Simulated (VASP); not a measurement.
# NaCl (Fm-3m) in VASP: further runs

Aim: see how the results for NaCl move with the level of theory and the settings. Levels: PBE, r2SCAN. Tasks: single point.

Everything below comes from runs of VASP 6.6.1. Logs are shortened: lines on timing, memory, paths and dates and some standing lists are left out, and cuts for length are marked.

## Step 1: The cell of the first run

Symmetry: Fm-3m, No. 225, cubic system. The conventional cell has a = 5.605 Å, b = 5.605 Å, c = 5.605 Å, α = 90.00°, β = 90.00°, γ = 90.00°. Na (site symmetry m-3m) has 6 Cl at 2.80 Å within 3.7 Å. Cl (site symmetry m-3m) has 6 Na at 2.80 Å within 3.7 Å.

## Step 2: Single point, PBE

INCAR

```
PREC = Accurate
ENCUT = 500
EDIFF = 1E-6
ISMEAR = 0
SIGMA = 0.01
LREAL = False
LASPH = True
NELM = 120
ALGO = Normal
ISIF = 2
LWAVE = False
LCHARG = True
GGA = PE
LELF = True
LVHAR = True
NBANDS = 14
GGA_COMPAT = False
```

KPOINTS

```
Automatic mesh
0
Gamma
  6 6 6
```

POSCAR

```
NaCl
1.0
    0.0000000000      2.8026988303      2.8026988303
    2.8026988303      0.0000000000      2.8026988303
    2.8026988303      2.8026988303      0.0000000000
Na Cl
1 1
Direct
    0.0000000000      0.0000000000      0.0000000000
    0.5000000000      0.5000000000      0.5000000000
```

Potentials or basis: VASP PAW PBE potentials, release 64 (Na_pv, Cl).

Started as:

```
cat potpaw_PBE.64/Na_pv/POTCAR potpaw_PBE.64/Cl/POTCAR > POTCAR
mpirun -np 1 vasp_std > vasp.out
```

OUTCAR:

```text
PREC = Accurate
   ENCUT = 500
   EDIFF = 1E-6
   ISMEAR = 0
   LREAL = False
   LASPH = True
   NELM = 120
   ISIF = 2
   GGA = PE

 ion  position               nearest neighbor table
   1  0.000  0.000  0.000-
   2  0.500  0.500  0.500-

  LATTYP: Found a face centered cubic cell.
 ALAT       =     5.6053976606

  Lattice vectors:

 A1 = (   0.0000000000,   2.8026988303,   2.8026988303)
 A2 = (   2.8026988303,   0.0000000000,   2.8026988303)
 A3 = (   2.8026988303,   2.8026988303,   0.0000000000)

Analysis of symmetry for initial positions (statically):
[... 5 lines left out ...]
 face centered cubic supercell.

 Subroutine GETGRP returns: Found 48 space group operations
 (whereof 48 operations were pure point group operations)
 out of a pool of 48 trial point group operations.

The static configuration has the point symmetry O_h .

Analysis of symmetry for dynamics (positions and initial velocities):
[... 5 lines left out ...]
 face centered cubic supercell.

 Subroutine GETGRP returns: Found 48 space group operations
 (whereof 48 operations were pure point group operations)
 out of a pool of 48 trial point group operations.

The dynamic configuration has the point symmetry O_h .

 Subroutine INISYM returns: Found 48 space group operations
 (whereof 48 operations are pure point group operations),
 and found     1 'primitive' translations

----------------------------------------------------------------------------------------

                                     Primitive cell

  volume of cell :      44.0311

  direct lattice vectors                    reciprocal lattice vectors
     0.000000000  2.802698830  2.802698830    -0.178399475  0.178399475  0.178399475
     2.802698830  0.000000000  2.802698830     0.178399475 -0.178399475  0.178399475
     2.802698830  2.802698830  0.000000000     0.178399475  0.178399475 -0.178399475

  length of vectors
     3.963614697  3.963614697  3.963614697     0.308996955  0.308996955  0.308996955

  position of ions in fractional coordinates (direct lattice)
     0.000000000  0.000000000  0.000000000
     0.500000000  0.500000000  0.500000000

  ion indices of the primitive-cell ions
   primitive index   ion index
                 1           1
                 2           2

----------------------------------------------------------------------------------------

 KPOINTS: Automatic mesh

Automatic generation of k-mesh.
 Grid dimensions read from file:
 generate k-points for:    6    6    6

 Generating k-lattice:

  Cartesian coordinates                     Fractional coordinates (reciprocal lattice)
    -0.029733246  0.029733246  0.029733246     0.166666667  0.000000000  0.000000000
     0.029733246 -0.029733246  0.029733246     0.000000000  0.166666667  0.000000000
     0.029733246  0.029733246 -0.029733246     0.000000000  0.000000000  0.166666667

  Length of vectors
     0.051499492  0.051499492  0.051499492

  Shift w.r.t. Gamma in fractional coordinates (k-lattice)
     0.000000000  0.000000000  0.000000000

 Subroutine IBZKPT returns following result:
 ===========================================

 Found     16 irreducible k-points:

 Following reciprocal coordinates:
            Coordinates               Weight
  0.000000  0.000000  0.000000      1.000000
  0.166667  0.000000  0.000000      8.000000
  0.333333  0.000000  0.000000      8.000000
  0.500000  0.000000  0.000000      4.000000
  0.166667  0.166667  0.000000      6.000000
  0.333333  0.166667  0.000000     24.000000
[... 8 lines left out ...]
 -0.333333  0.333333  0.166667     24.000000
 -0.333333  0.500000  0.166667     12.000000
   k-points           NKPTS =     16   k-points in BZ     NKDIM =     16   number of bands    NBANDS=     14
   number of dos      NEDOS =    301   number of ions     NIONS =      2
   total plane-waves  NPLWV =  27000
   dimension x,y,z NGX =    30 NGY =   30 NGZ =   30
   dimension x,y,z NGXF=    60 NGYF=   60 NGZF=   60
   ions per type =               1   1
   NGX,Y,Z   is equivalent  to a cutoff of  12.58, 12.58, 12.58 a.u.
   NGXF,Y,Z  is equivalent  to a cutoff of  25.17, 25.17, 25.17 a.u.
 SYSTEM =  unknown system
   PREC   = accura    normal or accurate (medium, high low for compatibility)
   ISTART =      0    job   : 0-new  1-cont  2-samecut
   ICHARG =      2    charge: 1-file 2-atom 10-const
   ISPIN  =      1    spin polarized calculation?
   LNONCOLLINEAR =      F non collinear calculations
   LSORBIT =      F    spin-orbit coupling
   LASPH  =      T    aspherical Exc in radial PAW
   ENCUT  =  500.0 eV  36.75 Ry    6.06 a.u.   7.23  7.23  7.23*2*pi/ulx,y,z
   NELM   =    120;   NELMIN=  2; NELMDL= -5     # of ELM steps
   EDIFF  = 0.1E-05   stopping-criterion for ELM
   LREAL  =      F    real-space projection
   EDIFFG = 0.1E-04   stopping-criterion for IOM
   NSW    =      0    number of steps for IOM
   IBRION =     -1    ionic relax: 0-MD 1-quasi-New 2-CG
   NFREE  =      0    steps in history (QN), initial steepest desc. (CG)
   ISIF   =      2    stress and relaxation
   ISYM   =      2    0-nonsym 1-usesym 2-fastsym
   POTIM  = 0.5000    time-step for ionic-motion
   TEBEG  =    0.0;   TEEND  =   0.0 temperature during run
   PSTRESS=    0.0 pullay stress
   NELECT =      14.0000    total number of electrons
   NUPDOWN=      -1.0000    fix difference up-down
   EMIN   =  10.00;   EMAX   =-10.00  energy-range for DOS
   EFERMI =   0.00;   METHOD = LEGACY
   ISMEAR =     0;   SIGMA  =   0.01  broadening in eV -4-tet -1-fermi 0-gaus
   EFERMI_NEDOS =   21; number of points for ismear=-14 and -15
   IALGO  =     38    algorithm
   IMIX   =      4    mixing-type and parameters
     AMIX     =   0.40;   BMIX     =  1.00
     AMIX_MAG =   1.60;   BMIX_MAG =  1.00
  volume/ion in A,a.u.               =      22.02       148.57
  Fermi-wavevector in a.u.,A,eV,Ry     =   1.117372  2.111527 16.987145  1.248520
  Thomas-Fermi vector in A             =   2.253994
   LORBIT       =      0    0 simple, 1 ext, 2 COOP (PROOUT), +10 PAW based schemes
   GGA     = PE    functional components
   LHFCALC =     F    Hartree Fock is set to
   AEXX    =    0.0000 exact exchange contribution
   IVDW    =     0    specifies the selected vdW correction
   LEPSILON=     F    determine dielectric tensor
   LRPA    =     F    only Hartree local field effects (RPA)
 non-spin polarized calculation
 Gauss-broadening in eV      SIGMA  =   0.01
  energy-cutoff  :      500.00
  volume of cell :       44.03
 maximum number of plane-waves:      1139
 NGX is ok and might be reduce to    30
   NGX = 15   NGY = 15   NGZ = 15

 number of electron      14.0000003 magnetization

 Free energy of the ion-electron system (eV)
  ---------------------------------------------------
  ext. energy  EPLUGINS =         0.00000000
  ---------------------------------------------------
  free energy    TOTEN  =        -6.76921374 eV

  energy without entropy =       -6.76921374  energy(sigma->0) =       -6.76921374

 E-fermi :  -0.4917     XC(G=0):  -8.2456

 val. band max:       -0.6235168050   @ k =   0.0000   0.0000   0.0000
 cond. band min:       4.5553887926   @ k =   0.0000   0.0000   0.0000
 fundamental gap:      5.1789055976
 Fermi energy:        -0.4917016600

 k-point     1 :       0.0000    0.0000    0.0000
  band No.  band energies     occupation
      1     -21.4072      2.00000
      2     -21.4072      2.00000
      3     -21.4072      2.00000
      4     -13.3248      2.00000
      5      -0.6235      2.00000
      6      -0.6235      2.00000
      7      -0.6235      2.00000
      8       4.5554      0.00000
      9      10.5154      0.00000
     10      10.5154      0.00000
     11      10.5154      0.00000
     12      12.7003      0.00000
     13      12.7003      0.00000
     14      14.3377      0.00000

 k-point     2 :       0.1667    0.0000    0.0000
  band No.  band energies     occupation
      1     -21.4153      2.00000
      2     -21.4078      2.00000
      3     -21.4078      2.00000
      4     -13.2398      2.00000
      5      -1.2410      2.00000
      6      -0.6953      2.00000
      7      -0.6953      2.00000
      8       5.3790      0.00000
      9       9.7320      0.00000
     10      10.8056      0.00000
     11      10.8056      0.00000
     12      12.3859      0.00000
     13      12.3859      0.00000
     14      15.4606      0.00000

 k-point     3 :       0.3333    0.0000    0.0000
  band No.  band energies     occupation
      1     -21.4312      2.00000
      2     -21.4089      2.00000
      3     -21.4089      2.00000
      4     -13.0619      2.00000
      5      -2.1977      2.00000
      6      -0.8320      2.00000
      7      -0.8320      2.00000
      8       6.4853      0.00000
      9       9.5480      0.00000
     10      10.6258      0.00000
     11      10.6258      0.00000
     12      13.4901      0.00000
     13      13.4901      0.00000
     14      14.7469      0.00000

 k-point     4 :       0.5000    0.0000    0.0000
  band No.  band energies     occupation
      1     -21.4390      2.00000
      2     -21.4095      2.00000
      3     -21.4095      2.00000
      4     -12.9687      2.00000
      5      -2.6029      2.00000
      6      -0.8972      2.00000
      7      -0.8972      2.00000
      8       6.6827      0.00000
      9      10.1527      0.00000
     10      10.3942      0.00000
     11      10.3942      0.00000
     12      14.4859      0.00000
     13      15.6229      0.00000
     14      15.6229      0.00000

 k-point     5 :       0.1667    0.1667    0.0000
  band No.  band energies     occupation
      1     -21.4145      2.00000
      2     -21.4094      2.00000
      3     -21.4094      2.00000
      4     -13.2153      2.00000
      5      -1.2608      2.00000
      6      -0.7924      2.00000
      7      -0.7924      2.00000
      8       5.6511      0.00000
      9       9.2651      0.00000
     10      11.1688      0.00000
     11      11.1688      0.00000
[... 140 lines left out ...]
 k-point    14 :       0.5000    0.3333    0.1667
  band No.  band energies     occupation
      1     -21.4282      2.00000
      2     -21.4167      2.00000
      3     -21.4121      2.00000
      4     -12.9721      2.00000
      5      -2.1229      2.00000
      6      -1.3891      2.00000
      7      -1.0606      2.00000
      8       7.8365      0.00000
      9       8.5897      0.00000
     10       9.2632      0.00000
     11      11.7685      0.00000
     12      13.0626      0.00000
     13      15.5640      0.00000
     14      16.0559      0.00000

 k-point    15 :      -0.3333    0.3333    0.1667
  band No.  band energies     occupation
      1     -21.4288      2.00000
      2     -21.4192      2.00000
      3     -21.4138      2.00000
      4     -12.9189      2.00000
      5      -2.1352      2.00000
      6      -1.6349      2.00000
      7      -1.1722      2.00000
      8       8.3423      0.00000
      9       8.6042      0.00000
     10       9.4183      0.00000
     11      11.3305      0.00000
     12      13.7049      0.00000
     13      15.1493      0.00000
     14      16.1432      0.00000

 k-point    16 :      -0.3333    0.5000    0.1667
  band No.  band energies     occupation
      1     -21.4257      2.00000
      2     -21.4192      2.00000
      3     -21.4177      2.00000
      4     -12.9065      2.00000
      5      -2.0991      2.00000
      6      -1.5604      2.00000
      7      -1.3603      2.00000
      8       7.8305      0.00000
      9       8.2893      0.00000
     10       9.9715      0.00000
     11      11.5490      0.00000
     12      14.7282      0.00000
     13      15.7284      0.00000
     14      15.8380      0.00000

------------------------ aborting loop because EDIFF is reached ----------------------------------------

  FORCE on cell =-STRESS in cart. coord.  units (eV):
  Direction    XX          YY          ZZ          XY          YZ          ZX
  --------------------------------------------------------------------------------------
  -------------------------------------------------------------------------------------
  Total        0.3348173      0.3348173      0.3348173      0.0000000      0.0000000      0.0000000
  in kB       12.1831390     12.1831390     12.1831390      0.0000000      0.0000000      0.0000000
  external PRESSURE =      12.1831390 kB  Pullay stress =       0.0000000 kB

 VOLUME and BASIS-vectors are now :
 -----------------------------------------------------------------------------
  energy-cutoff  :      500.00
  volume of cell :       44.03
      direct lattice vectors                 reciprocal lattice vectors
     0.000000000  2.802698830  2.802698830    -0.178399475  0.178399475  0.178399475
     2.802698830  0.000000000  2.802698830     0.178399475 -0.178399475  0.178399475
     2.802698830  2.802698830  0.000000000     0.178399475  0.178399475 -0.178399475

 POSITION                                       TOTAL-FORCE (eV/Angst)
 -----------------------------------------------------------------------------------
      0.00000      0.00000      0.00000        -0.000000      0.000000      0.000000
      2.80270      2.80270      2.80270         0.000000     -0.000000     -0.000000
 -----------------------------------------------------------------------------------
    total drift:                               -0.000000      0.000000      0.000000

  FREE ENERGIE OF THE ION-ELECTRON SYSTEM (eV)
  ---------------------------------------------------
  free  energy   TOTEN  =        -6.7692137434 eV

  energy  without entropy=       -6.7692137434  energy(sigma->0) =       -6.76921374
```

Run time: 11 s. Hardware: 1 thread of Intel Xeon Platinum 8488C (Sapphire Rapids), shared host; peak memory 0.16 GiB.

What came out:

| Property | Result |
| --- | --- |
| Free energy | -6.7692 eV |
| Pressure | 1.2 GPa |
| Band gap on the k mesh | 5.18 eV, direct |

Levels at points of the mesh, in eV from the valence-band top:
| k point | band 3 | band 4 | band 5 | band 6 | band 7 | band 8 | band 9 | band 10 | band 11 | band 12 |
| --- | --- | --- | --- | --- | --- | --- | --- | --- | --- | --- |
| (0.00, 0.00, 0.00) | -20.78 | -12.70 | 0.00 | 0.00 | 0.00 | 5.18 | 11.14 | 11.14 | 11.14 | 13.32 |
| (0.50, 0.00, 0.00) | -20.79 | -12.35 | -1.98 | -0.27 | -0.27 | 7.31 | 10.78 | 11.02 | 11.02 | 15.11 |
| (0.50, 0.50, 0.00) | -20.79 | -12.30 | -1.71 | -0.61 | -0.61 | 7.59 | 8.06 | 11.45 | 14.94 | 14.94 |

Expect the measured gap to be larger: semilocal functionals such as PBE lack the derivative discontinuity.

[end of part 1 of 2]
